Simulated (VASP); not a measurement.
A run of VASP 6.6.1 is set up as follows.

The input INCAR:

```
  PREC = Accurate
  ENCUT = 520
  EDIFF = 1E-6
  ISMEAR = 1
  SIGMA = 0.1
  LREAL = Auto
  LASPH = True
  NELM = 100
  ALGO = Normal
  ISIF = 2
  LWAVE = False
  LCHARG = True
  GGA = PE
  LELF = True
  LVHAR = True
  NBANDS = 202
  LUSENCCL = False
```

File KPOINTS:

```
Automatic mesh
0
Gamma
  2 2 2
```

The input POSCAR:

```
Ta32F
1.0
    0.0000000000      6.6414755500      6.6414755500
    6.6414755500      0.0000000000      6.6414755500
    6.6414755500      6.6414755500      0.0000000000
Ta F
32 1
Direct
   -0.0035367500     -0.0021703900      0.0024674200
    0.1223417700      0.1211524300      0.1302864200
    0.2518582000      0.2466202100      0.2469743400
    0.3851999600      0.3644166500      0.3545915700
   -0.0035241700      0.0046656300      0.5021825600
    0.1239346700      0.1241591500      0.6259941100
    0.2403260300      0.2289599300      0.7712568500
    0.3751313700      0.3747286000      0.8794473400
   -0.0004426700      0.5001393900      0.0020048100
    0.1267723700      0.6230346800      0.1238914900
    0.2501574600      0.7537409300      0.2465619900
    0.3755660000      0.8758932300      0.3744163800
   -0.0038173100      0.4996662900      0.5006438500
    0.1038466300      0.6458565100      0.6358359200
    0.2497191700      0.7501887800      0.7520159800
    0.3735057600      0.8699491100      0.8791429700
    0.4985700800     -0.0021387500      0.0024118100
    0.6290619700      0.1209287900      0.1235595000
    0.7516424200      0.2482814700      0.2500788600
    0.8801467100      0.3762446100      0.3725719500
    0.5014288600     -0.0017597000      0.5001641500
    0.6289978700      0.1208796600      0.6255399200
    0.7519296600      0.2513801000      0.7489280000
    0.8738065400      0.3742939600      0.8761157200
    0.5030152200      0.4980389600     -0.0042663900
    0.6256001400      0.6258344600      0.1244363500
    0.7520231100      0.7532771000      0.2470617300
    0.8734211700      0.8764165900      0.3772472800
    0.5213776400      0.5095428400      0.4907722500
    0.6286923200      0.6276610100      0.6241014200
    0.7451193800      0.7533146200      0.7537173000
    0.8732726700      0.8767590700      0.8793161000
    0.3126153100      0.4379203900      0.5624852100
```

Potentials or basis: VASP PAW PBE potentials, release 64 (Ta_pv, F).

Launch:

```sh
$ cat potpaw_PBE.64/Ta_pv/POTCAR potpaw_PBE.64/F/POTCAR > POTCAR
$ mpirun -np 1 vasp_std > vasp.out
```

(1) Estimate the band gap on the k mesh.

(2) What does it give for the largest force?

Answers

(1) zero (an odd number of electrons rules out a gap without spin polarisation).

(2) 0.846 eV/Å.

Caveat: the k points lie up to 0.41 Å⁻¹ apart, too coarse for converged energies and pressures of a metal; spin-orbit coupling is left out, which moves the levels of the heavy elements.

Run time: the PBE single point behind this (33 atoms in its input) took 7 min of wall time on one NVIDIA H100 GPU, with one MPI rank of AMD EPYC 7R13 (Zen 3). The host and GPU were shared, so the time is rough.
